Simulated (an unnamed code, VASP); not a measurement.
Li2SnHgTe4: VASP beside the unnamed code

```
Li Hg Sn Te
1.0
    -3.23874    3.23874    6.42625
     3.23874   -3.23874    6.42625
     3.23874    3.23874   -6.42625
Li Hg Sn Te
2 1 1 4
Direct
  0.75000 0.25000 0.50000
  0.25000 0.75000 0.50000
  0.00000 0.00000 0.00000
  0.50000 0.50000 0.00000
  0.87601 0.87601 0.48767
  0.12399 0.61166 0.00000
  0.61166 0.12399 0.00000
  0.38834 0.38834 0.51233
```

Alike in both runs: task single point; functional PBE; k mesh 6 × 6 × 6; no spin polarisation.

|  | VASP | unnamed code |
| --- | --- | --- |
| version | VASP 6.6.1 | unnamed code |
| potentials or method | VASP PAW PBE potentials, release 64 (Li_sv, Hg, Sn_d, Te) | plane waves, PAW |
| plane-wave cutoff (eV) | 520 | 420 |
| occupations | gaussian, width 0.01 eV | fixed |
| valence electrons in the cell | 56 | 104 |

```csv
,VASP,unnamed code,unnamed code less VASP
gap on the k mesh at the Fermi level (eV),0.48,0.48,+0.009
```

VASP's potentials hold 56 valence electrons a cell and the unnamed code's 104, so a difference there can come from the potentials and not from the codes.

Neither program's run includes spin-orbit coupling. Noted on VASP's run: the cutoff is under 1.25 times that of the potentials, so the pressure is a little rough.

Time and hardware:

- unnamed code: 25 s of wall time on 2 threads of an Arm Neoverse V2, started by `dft run input.yaml --threads 2 --pin off --max-ram 3686MiB --backend cpu --events-out ev --progress --plain --runs-dir out`.

Each time is that of a single run on a host shared with other jobs, which can slow it. A time includes anything else that the run computed. The unnamed code was a development build.
